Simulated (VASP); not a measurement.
Here is a VASP 6.6.1 calculation.

INCAR

```
SYSTEM = SiO2
ALGO = Normal ; EDIFF = 1E-7
EDIFFG = -0.002 ; ENCUT = 600
GGA_COMPAT = .False. ; IBRION = 2
ISIF = 3 ; ISMEAR = 0
LASPH = .True. ; LCHARG = .False.
LREAL = .False. ; LWAVE = .False.
NELM = 120 ; NELMIN = 4
NSW = 100 ; PREC = Accurate
SIGMA = 0.02
```

Contents of KPOINTS:

```
k-points
0
Gamma
  9 9 6
  0 0 0
```

POSCAR

```
SiO2
1.0
    4.8900266846      0.0000000000      0.0000000000
   -2.4450133423      4.2348873340      0.0000000000
    0.0000000000      0.0000000000      5.3750399176
Si O
3 6
Direct
    0.5335656874      0.0000000000      0.3333333333
    0.0000000000      0.5335656874      0.6666666667
    0.4664343126      0.4664343126      0.0000000000
    0.4117549722      0.1389982798      0.1147140949
    0.8610017202      0.2727566924      0.4480474282
    0.7272433076      0.5882450278      0.7813807615
    0.1389982798      0.4117549722      0.8852859051
    0.2727566924      0.8610017202      0.5519525718
    0.5882450278      0.7272433076      0.2186192385
```

Potentials or basis: VASP PAW LDA potentials, release 64 (Si, O).

Launch:

```bash
$ cat potpaw_LDA.64/Si/POTCAR potpaw_LDA.64/O/POTCAR > POTCAR
$ mpirun -np 1 vasp_std > vasp.out
```

Task: Predict the band gap on the k mesh.

Result: 5.83 eV (least direct gap 6.12 eV).

Task: Estimate the relaxed volume.

Result: 12.19 Å³/atom.

Final structure:
```
CELL_PARAMETERS angstrom
4.85958 0.00000 0.00000
-2.42979 4.20852 0.00000
0.00000 0.00000 5.36246
ATOMIC_POSITIONS crystal
Si 0.53652 0.00000 0.33333
Si 0.00000 0.53652 0.66667
Si 0.46348 0.46348 0.00000
O 0.41088 0.13290 0.11092
O 0.86710 0.27798 0.44426
O 0.72203 0.58912 0.77759
O 0.13290 0.41088 0.88908
O 0.27798 0.86710 0.55574
O 0.58912 0.72202 0.22241
```

Caveat: an odd mesh through Γ misses points on the zone boundary, where band edges can lie. LDA gaps usually lie below the measured ones, often by a third to a half.

Time and hardware: the LDA cell relaxation behind this (9 atoms in its input) needed 26 min on one MPI rank of AMD EPYC 9R45 (Zen 5). The host was shared with other jobs.
